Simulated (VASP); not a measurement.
A run of VASP 6.6.1 is set up as follows.

Contents of INCAR:

```
PREC = Accurate ; ENCUT = 520
EDIFF = 1E-8 ; ISMEAR = -1
SIGMA = 0.15 ; LREAL = False
LASPH = True ; NELM = 60
ALGO = Normal ; ISIF = 2
LWAVE = False ; LCHARG = False
GGA = PE ; IBRION = 8
NSW = 1 ; KPAR = 4
```

File KPOINTS:

```
regular mesh
0
Gamma
  10 10 6
```

Contents of POSCAR:

```
Al4Ni3Pd
1.0
    4.1451735047      0.0000000000      0.0000000000
    0.0000000000      4.1451735047      0.0000000000
    0.0000000000      0.0000000000      5.9485313855
Al Ni Pd
4 3 1
Direct
    0.5000000000      0.0000000000      0.7392214128
    0.5000000000      0.0000000000      0.2607785872
    0.0000000000      0.5000000000      0.7392214128
    0.0000000000      0.5000000000      0.2607785872
    0.0000000000      0.0000000000      0.5000000000
    0.0000000000      0.0000000000      0.0000000000
    0.5000000000      0.5000000000      0.5000000000
    0.5000000000      0.5000000000      0.0000000000
```

Potentials or basis: VASP PAW PBE potentials, release 64 (Al, Ni, Pd).

Run with:

```sh
$ cat potpaw_PBE.64/Al/POTCAR potpaw_PBE.64/Ni/POTCAR potpaw_PBE.64/Pd/POTCAR > POTCAR
$ mpirun -np 4 vasp_std > vasp.out
```

Task: Estimate the highest phonon frequency at Γ.

Result: 345 cm⁻¹.

Phonon frequencies in cm⁻¹ (negative: imaginary):
```tsv
q point	frequencies
(0.000, 0.000, 0.000)	0 0 0 115 115 129 141 141 155 155 164 182 243 243 243 267 267 272 312 318 318 329 329 345
```

Spin polarisation is off, so any magnetic state and its effect on volume and gap are missing.

Timing: the PBE phonon run behind this needed 24 min on 4 MPI ranks of Intel Xeon 6975P-C (Granite Rapids). The host was shared with other jobs, which can slow a run.
